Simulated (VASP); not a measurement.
# WS2 (P6_3/mmc) in VASP: further runs

Runs on WS2. Level: PBE+D3(BJ). Tasks: single point, relaxation of cell and atoms.

All numbers are computed with VASP 6.6.1; they aren't measurements. Logs are shortened: lines on timing, memory, paths and dates and some standing lists are left out, and cuts for length are marked.

**1. The cell of the first run**

Symmetry: P6_3/mmc, No. 194, hexagonal system. The conventional cell has a = 3.156 Å, b = 3.156 Å, c = 12.132 Å, α = 90.00°, β = 90.00°, γ = 120.00°. W (site symmetry -6m2) has 6 S at 2.41 Å and 6 W at 3.16 Å within 3.2 Å. S (site symmetry 3m) has 3 W at 2.41 Å and 7 S at 3.15 to 3.16 Å within 3.2 Å.

**2. Single point, PBE+D3(BJ)**

INCAR reads:

```
PREC = Accurate ; ENCUT = 500
EDIFF = 1E-6 ; ISMEAR = 0
SIGMA = 0.1 ; LREAL = F
LASPH = T ; NELM = 120
ALGO = Normal ; ISIF = 2
LWAVE = F ; LCHARG = F
GGA = PE ; IVDW = 12
NBANDS = 35 ; GGA_COMPAT = F
```

KPOINTS reads:

```
regular mesh
0
Gamma
  6 6 2
```

POSCAR reads:

```
WS2
1.0
    3.1557378104      0.0000000000      0.0000000000
   -1.5778689052      2.7329491115      0.0000000000
    0.0000000000      0.0000000000     12.1316885944
W S
2 4
Direct
    0.3333333333      0.6666666667      0.2500000000
    0.6666666667      0.3333333333      0.7500000000
    0.3333333333      0.6666666667      0.6202498441
    0.6666666667      0.3333333333      0.1202498441
    0.3333333333      0.6666666667      0.8797501559
    0.6666666667      0.3333333333      0.3797501559
```

Potentials or basis: VASP PAW PBE potentials, release 64 (W_sv, S).

Run with:

```bash
cat potpaw_PBE.64/W_sv/POTCAR potpaw_PBE.64/S/POTCAR > POTCAR
mpirun -np 1 vasp_std > vasp.out
```

OUTCAR:

```text
PREC = Accurate
   ENCUT = 500
   EDIFF = 1E-6
   ISMEAR = 0
   LREAL = F
   LASPH = T
   NELM = 120
   ISIF = 2
   GGA = PE
   IVDW = 12
 IVDW          = 12

 ion  position               nearest neighbor table
   1  0.333  0.667  0.250-   4 2.41   6 2.41   4 2.41   6 2.41   4 2.41   6 2.41
   2  0.667  0.333  0.750-   3 2.41   5 2.41   3 2.41   5 2.41   3 2.41   5 2.41
   3  0.333  0.667  0.620-   2 2.41   2 2.41   2 2.41
   4  0.667  0.333  0.120-   1 2.41   1 2.41   1 2.41
   5  0.333  0.667  0.880-   2 2.41   2 2.41   2 2.41
   6  0.667  0.333  0.380-   1 2.41   1 2.41   1 2.41

  LATTYP: Found a hexagonal cell.
 ALAT       =     3.1557378104
 C/A-ratio  =     3.8443271664

  Lattice vectors:

 A1 = (   3.1557378104,   0.0000000000,   0.0000000000)
 A2 = (  -1.5778689052,   2.7329491115,   0.0000000000)
 A3 = (   0.0000000000,   0.0000000000,  12.1316885944)

Analysis of symmetry for initial positions (statically):
=====================================================================
 Subroutine PRICEL returns:
 Original cell was already a primitive cell.

 Routine SETGRP: Setting up the symmetry group for a
 hexagonal supercell.

 Subroutine GETGRP returns: Found 24 space group operations
 (whereof 12 operations were pure point group operations)
 out of a pool of 24 trial point group operations.

The static configuration has the point symmetry D_3d.
 The point group associated with its full space group is D_6h.

Analysis of symmetry for dynamics (positions and initial velocities):
=====================================================================
 Subroutine PRICEL returns:
 Original cell was already a primitive cell.

 Routine SETGRP: Setting up the symmetry group for a
 hexagonal supercell.

 Subroutine GETGRP returns: Found 24 space group operations
 (whereof 12 operations were pure point group operations)
 out of a pool of 24 trial point group operations.

The dynamic configuration has the point symmetry D_3d.
 The point group associated with its full space group is D_6h.

 Subroutine INISYM returns: Found 24 space group operations
 (whereof 12 operations are pure point group operations),
 and found     1 'primitive' translations

----------------------------------------------------------------------------------------

                                     Primitive cell

  volume of cell :     104.6294

  direct lattice vectors                    reciprocal lattice vectors
[... 88 lines left out ...]
   IBRION =     -1    ionic relax: 0-MD 1-quasi-New 2-CG
   NFREE  =      0    steps in history (QN), initial steepest desc. (CG)
   ISIF   =      2    stress and relaxation
   ISYM   =      2    0-nonsym 1-usesym 2-fastsym
   POTIM  = 0.5000    time-step for ionic-motion
   TEBEG  =    0.0;   TEEND  =   0.0 temperature during run
   PSTRESS=    0.0 pullay stress
   NELECT =      52.0000    total number of electrons
   NUPDOWN=      -1.0000    fix difference up-down
   EMIN   =  10.00;   EMAX   =-10.00  energy-range for DOS
   EFERMI =   0.00;   METHOD = LEGACY
   ISMEAR =     0;   SIGMA  =   0.10  broadening in eV -4-tet -1-fermi 0-gaus
   EFERMI_NEDOS =   21; number of points for ismear=-14 and -15
   IALGO  =     38    algorithm
   IMIX   =      4    mixing-type and parameters
     AMIX     =   0.40;   BMIX     =  1.00
     AMIX_MAG =   1.60;   BMIX_MAG =  1.00
  volume/ion in A,a.u.               =      17.44       117.68
  Fermi-wavevector in a.u.,A,eV,Ry     =   1.296755  2.450512 22.879208  1.681574
  Thomas-Fermi vector in A             =   2.428191
   LORBIT       =      0    0 simple, 1 ext, 2 COOP (PROOUT), +10 PAW based schemes
   GGA     = PE    functional components
   LHFCALC =     F    Hartree Fock is set to
   AEXX    =    0.0000 exact exchange contribution
   IVDW    =    12    specifies the selected vdW correction
   LEPSILON=     F    determine dielectric tensor
   LRPA    =     F    only Hartree local field effects (RPA)
 non-spin polarized calculation
 Gauss-broadening in eV      SIGMA  =   0.10
  energy-cutoff  :      500.00
  volume of cell :      104.63
 maximum number of plane-waves:      2682
 NGX is ok and might be reduce to    24
   NGX = 11   NGY = 11   NGZ = 45

 number of electron      51.9999998 magnetization

 Free energy of the ion-electron system (eV)
  ---------------------------------------------------
  ext. energy  EPLUGINS =         0.00000000
  ---------------------------------------------------
  free energy    TOTEN  =       -47.18583808 eV

  energy without entropy =      -47.18583808  energy(sigma->0) =      -47.18583808

 E-fermi :   8.1824     XC(G=0): -11.0778

 val. band max:        7.7337249509   @ k =   0.0000   0.0000   0.0000
 cond. band min:       8.6376455506   @ k =   0.1667   0.1667   0.0000
 fundamental gap:      0.9039205997
 Fermi energy:         8.1824491255

 k-point     1 :       0.0000    0.0000    0.0000
  band No.  band energies     occupation
      1     -66.9220      2.00000
      2     -66.9220      2.00000
      3     -31.1811      2.00000
      4     -31.1810      2.00000
      5     -31.0010      2.00000
      6     -31.0010      2.00000
[... 521 lines left out ...]
     34      12.5079      0.00000
     35      14.2456      0.00000

------------------------ aborting loop because EDIFF is reached ----------------------------------------

 Edisp (eV)   -2.61007

 E8    (eV) :    -1.0969

  FORCE on cell =-STRESS in cart. coord.  units (eV):
  Direction    XX          YY          ZZ          XY          YZ          ZX
  --------------------------------------------------------------------------------------
  -------------------------------------------------------------------------------------
  Total      -0.12994    -0.12994     0.00697     0.00000     0.00000     0.00000
  in kB      -1.98980    -1.98980     0.10675     0.00000     0.00000     0.00000
  external pressure =       -1.29 kB  Pullay stress =        0.00 kB

 VOLUME and BASIS-vectors are now :
 -----------------------------------------------------------------------------
  energy-cutoff  :      500.00
  volume of cell :      104.63
      direct lattice vectors                 reciprocal lattice vectors
     3.155737810  0.000000000  0.000000000     0.316883106  0.182952547  0.000000000
    -1.577868905  2.732949111  0.000000000     0.000000000  0.365905093  0.000000000
     0.000000000  0.000000000 12.131688594     0.000000000  0.000000000  0.082428756

 POSITION                                       TOTAL-FORCE (eV/Angst)
 -----------------------------------------------------------------------------------
     -0.00000      1.82197      3.03292         0.000000     -0.000000     -0.000000
      1.57787      0.91098      9.09877        -0.000000      0.000000     -0.000000
     -0.00000      1.82197      7.52468        -0.000000     -0.000000     -0.005076
      1.57787      0.91098      1.45883         0.000000      0.000000     -0.005076
     -0.00000      1.82197     10.67285        -0.000000     -0.000000      0.005076
      1.57787      0.91098      4.60701         0.000000     -0.000000      0.005076
 -----------------------------------------------------------------------------------
    total drift:                               -0.000000      0.000000     -0.000000

  FREE ENERGIE OF THE ION-ELECTRON SYSTEM (eV)
  ---------------------------------------------------
  free  energy   TOTEN  =       -49.7959043272 eV

  energy  without entropy=      -49.7959043272  energy(sigma->0) =      -49.79590433
```

OSZICAR:

```text
N       E                     dE             d eps       ncg     rms          rms(c)
DAV:   1     0.515534719309E+03    0.51553E+03   -0.27782E+04  1068   0.145E+03
DAV:   2    -0.168943718492E+02   -0.53243E+03   -0.51091E+03  1131   0.409E+02
DAV:   3    -0.491242666983E+02   -0.32230E+02   -0.31709E+02  1197   0.971E+01
DAV:   4    -0.498518592340E+02   -0.72759E+00   -0.72517E+00  1213   0.156E+01
DAV:   5    -0.498664219013E+02   -0.14563E-01   -0.14554E-01  1183   0.227E+00    0.382E+01
DAV:   6    -0.475524867591E+02    0.23139E+01   -0.81836E+00  1120   0.192E+01    0.165E+01
DAV:   7    -0.473346812596E+02    0.21781E+00   -0.26201E+00  1077   0.849E+00    0.673E+00
DAV:   8    -0.471860084525E+02    0.14867E+00   -0.41052E-01  1142   0.444E+00    0.221E+00
DAV:   9    -0.471887772058E+02   -0.27688E-02   -0.50899E-02  1146   0.117E+00    0.119E+00
DAV:  10    -0.471863297703E+02    0.24474E-02   -0.25740E-02  1166   0.103E+00    0.396E-01
DAV:  11    -0.471858412473E+02    0.48852E-03   -0.43618E-03  1099   0.402E-01    0.185E-01
DAV:  12    -0.471858194421E+02    0.21805E-04   -0.17857E-04  1144   0.758E-02    0.828E-02
DAV:  13    -0.471858367927E+02   -0.17351E-04   -0.33931E-05  1061   0.338E-02    0.521E-02
DAV:  14    -0.471858390085E+02   -0.22159E-05   -0.22152E-05  1168   0.273E-02    0.349E-02
DAV:  15    -0.471858380775E+02    0.93105E-06   -0.34537E-06   971   0.130E-02
   1 F= -.49795904E+02 E0= -.49795904E+02  d E =-.612585E-11
```

stdout:

```text
POSCAR found type information on POSCAR W S
 POSCAR found :  2 types and       6 ions
 scaLAPACK will be used
 LDA part: xc-table for (Slater+PW92), standard interpolation
 POSCAR, INCAR and KPOINTS ok, starting setup
 FFT: planning ... GRIDC
 FFT: planning ... GRID_SOFT
 FFT: planning ... GRID
 WAVECAR not read
 entering main loop
```

Run time: 50 s. Hardware: 1 thread of Intel Xeon (Emerald Rapids), shared host; peak memory 0.24 GiB.

Results:

```
Free energy                : -49.7959 eV
Pressure                   : -0.1 GPa
Largest force              : 0.005 eV/Å
Band gap on the k mesh     : 0.90 eV (least direct gap 1.82 eV)
Dispersion energy per atom : -0.435 eV
```

Forces on the atoms (eV/Å):
```
W    0.000  0.000  0.000
W    0.000  0.000  0.000
S    0.000  0.000 -0.005
S    0.000  0.000 -0.005
S    0.000  0.000  0.005
S    0.000  0.000  0.005
```

Stress tensor (GPa, compression positive):
```
-0.20  0.00  0.00
 0.00 -0.20  0.00
 0.00  0.00  0.01
```

Levels at points of the mesh, in eV from the valence-band top:
| k point | band 23 | band 24 | band 25 | band 26 | band 27 | band 28 | band 29 | band 30 |
| --- | --- | --- | --- | --- | --- | --- | --- | --- |
| (0.00, 0.00, 0.00) | -2.22 | -1.42 | -1.28 | 0.00 | 2.25 | 2.25 | 2.27 | 2.27 |
| (0.50, 0.00, 0.00) | -2.04 | -1.79 | -1.79 | -1.56 | 2.28 | 2.33 | 2.54 | 2.87 |
| (0.00, 0.00, 0.50) | -2.25 | -2.25 | -0.30 | -0.30 | 2.24 | 2.24 | 2.24 | 2.24 |
| (0.50, 0.00, 0.50) | -1.91 | -1.91 | -1.65 | -1.65 | 2.30 | 2.30 | 2.73 | 2.73 |

Caveat: spin-orbit coupling is left out, which moves the levels of the heavy elements. A k mesh can miss the band edges.

**3. Single point, PBE+D3(BJ)**

This run uses another cell than the first one, of 18.24 Å³/atom.

INCAR reads:

```
SYSTEM = WS2
PREC = Accurate ; ENCUT = 500
EDIFF = 1E-6 ; ISMEAR = 0
SIGMA = 0.1 ; LREAL = .False.
LASPH = .True. ; NELM = 120
ALGO = Normal ; ISIF = 2
LWAVE = .False. ; LCHARG = .False.
GGA = PE ; IVDW = 12
NBANDS = 35 ; GGA_COMPAT = .False.
```

KPOINTS reads:

```
regular mesh
0
Gamma
  6 6 2
  0 0 0
```

POSCAR reads:

```
WS2
1.0
    3.1799996605      0.0000000000      0.0000000000
   -1.5899998303      2.7539604900      0.0000000000
    0.0000000000      0.0000000000     12.5000000000
W S
2 4
Direct
    0.3333333333      0.6666666667      0.2500000000
    0.6666666667      0.3333333333      0.7500000000
    0.3333333333      0.6666666667      0.6200000000
    0.6666666667      0.3333333333      0.1200000000
    0.3333333333      0.6666666667      0.8800000000
    0.6666666667      0.3333333333      0.3800000000
```

Potentials or basis: VASP PAW PBE potentials, release 64 (W_sv, S).

Run with:

```bash
cat potpaw_PBE.64/W_sv/POTCAR potpaw_PBE.64/S/POTCAR > POTCAR
mpirun -np 1 vasp_std > vasp.out
```

Wall time 54 s (1 thread of Intel Xeon (Emerald Rapids), shared host); peak memory 0.24 GiB.

The run converged. Its results:

* Free energy: -49.6463 eV
* Pressure: -7.5 GPa
* Largest force: 1.044 eV/Å
* Band gap on the k mesh: 1.01 eV (least direct gap 1.87 eV)
* Dispersion energy per atom: -0.415 eV

Forces in eV/Å, atoms in the order of the input:
```
W    0.000  0.000  0.000
W    0.000  0.000  0.000
S    0.000  0.000  1.044
S    0.000  0.000  1.044
S    0.000  0.000 -1.044
S    0.000  0.000 -1.044
```

Stress tensor (GPa, compression positive):
```
 -5.86   0.00   0.00
  0.00  -5.86   0.00
  0.00   0.00 -10.88
```

Levels at points of the mesh, in eV from the valence-band top:
```csv
k point,band 22,band 23,band 24,band 25,band 26,band 27,band 28,band 29,band 30,band 31
"(0.00, 0.00, 0.00)",-1.79,-1.79,-1.41,-1.13,0.00,2.32,2.32,2.40,2.40,2.42
"(0.50, 0.00, 0.00)",-2.63,-1.68,-1.50,-1.45,-1.33,2.46,2.50,2.61,2.96,3.11
"(0.00, 0.00, 0.50)",-1.82,-1.82,-1.82,-0.29,-0.29,2.36,2.36,2.36,2.36,2.46
"(0.50, 0.00, 0.50)",-2.77,-1.57,-1.57,-1.40,-1.40,2.47,2.47,2.81,2.81,3.45
```

Caveat: the stress differs along the axes, from -11 to -6 GPa; spin-orbit coupling is left out, which moves the levels of the heavy elements; forces of over 1 eV/Å act on the atoms, so gaps and moduli don't describe the material at rest. A k mesh can miss the band edges.

**4. Relaxation of cell and atoms, PBE+D3(BJ)**

This run uses another cell than the first one, of 18.24 Å³/atom.

INCAR reads:

```
SYSTEM = WS2
PREC     = Accurate       ! precision mode
ENCUT    = 500            ! plane-wave cutoff, eV
EDIFF    = 1E-7           ! SCF threshold, eV
ISMEAR   = 0              ! smearing method
SIGMA    = 0.1            ! smearing width, eV
LREAL    = .FALSE.        ! projectors in reciprocal space
LASPH    = .TRUE.         ! aspherical terms in the spheres
NELM     = 120            ! most SCF steps
ALGO     = Normal         ! electronic algorithm
ISIF     = 3              ! what is computed and relaxed
LWAVE    = .FALSE.        ! write WAVECAR
LCHARG   = .FALSE.        ! write CHGCAR
GGA      = PE             ! functional
IVDW     = 12             ! dispersion correction
IBRION   = 2              ! ionic algorithm
NSW      = 100            ! ionic steps
EDIFFG   = -0.05          ! ionic threshold
GGA_COMPAT= .FALSE.      
NELMIN   = 4
```

KPOINTS reads:

```
regular mesh
0
G
  6 6 2
  0 0 0
```

POSCAR is that of step 3.

Run with:

```bash
cat potpaw_PBE.64/W_sv/POTCAR potpaw_PBE.64/S/POTCAR > POTCAR
mpirun -np 1 vasp_std > vasp.out
```

Wall time 4.1 min (1 thread of Intel Xeon (Emerald Rapids), shared host); peak memory 0.26 GiB.

It converged, with:

| Quantity | Value |
| --- | --- |
| Free energy | -49.7973 eV |
| Relaxed volume | 17.55 Å³/atom |
| Relaxed cell | a = 3.156 Å, b = 3.156 Å, c = 12.211 Å, α = 90.00°, β = 90.00°, γ = 120.00° |
| Space group after relaxing (to 0.1 Å) | P6_3/mmc (No. 194) |
| Energy gained by relaxing | 25.2 meV/atom |
| Ionic steps | 8 |
| Pressure after relaxing | -0.3 GPa |
| Band gap on the k mesh | 0.94 eV (least direct gap 1.83 eV) |
| Dispersion energy per atom | -0.432 eV |

Stress tensor (GPa, compression positive):
```
-0.26  0.00  0.00
 0.00 -0.26  0.00
 0.00  0.00 -0.44
```

The path:
```tsv
step	energy change (eV)	largest force (eV/Å)	pressure (GPa)	volume (Å³)
1	0.0000	1.0438	-7.54	109.47
2	0.6516	2.9190	23.16	96.40
3	-0.1488	0.0549	-0.21	105.26
4	-0.1491	0.0095	0.13	105.10
5	-0.1491	0.0140	0.31	105.01
6	-0.1508	0.0550	0.05	105.23
7	-0.1508	0.0558	0.04	105.23
8	-0.1510	0.0013	-0.32	105.31
```

Final structure:
```
CELL_PARAMETERS angstrom
3.15563 0.00000 0.00000
-1.57782 2.73286 0.00000
0.00000 0.00000 12.21106
ATOMIC_POSITIONS crystal
W 0.33333 0.66667 0.25000
W 0.66667 0.33333 0.75000
S 0.33333 0.66667 0.62100
S 0.66667 0.33333 0.12100
S 0.33333 0.66667 0.87900
S 0.66667 0.33333 0.37900
```

Levels at points of the mesh, in eV from the valence-band top:
```csv
k point,band 24,band 25,band 26,band 27,band 28,band 29
"(0.00, 0.00, 0.00)",-1.45,-1.25,0.00,2.28,2.28,2.30
"(0.50, 0.00, 0.00)",-1.76,-1.74,-1.54,2.31,2.36,2.57
"(0.00, 0.00, 0.50)",-2.21,-0.31,-0.31,2.27,2.27,2.27
"(0.50, 0.00, 0.50)",-1.88,-1.62,-1.62,2.33,2.33,2.76
```

Caveat: spin-orbit coupling is left out, which moves the levels of the heavy elements. A k mesh can miss the band edges.

**5. Overview**

```tsv
task	cell	gap on the mesh (eV)	pressure (GPa)	largest force (eV/Å)
single point	a = 3.156, b = 3.156, c = 12.132 Å, angles 90.0, 90.0, 120.0°, 6 atoms, atomic positions A	0.90	-0.1	0.01
single point	a = 3.180, b = 3.180, c = 12.500 Å, angles 90.0, 90.0, 120.0°, 6 atoms, atomic positions B	1.01	-7.5	1.04
relaxation of cell and atoms	relaxed from a = 3.180, b = 3.180, c = 12.500 Å, angles 90.0, 90.0, 120.0°, 6 atoms, atomic positions B	0.94	-0.3	-
```

Alike in all rows: level PBE+D3(BJ); potentials or basis VASP PAW PBE potentials, release 64 (W_sv, S); no spin polarisation; k mesh 6 × 6 × 2; cutoff (eV) 500; smearing gaussian 0.1 eV.

Caveats: spin-orbit coupling is left out, which moves the levels of the heavy elements; the stress differs along the axes, from -11 to -6 GPa (at least some runs); forces of over 1 eV/Å act on the atoms, so gaps and moduli don't describe the material at rest (at least some runs).

Absolute energies hang on the potentials; compare differences alone.
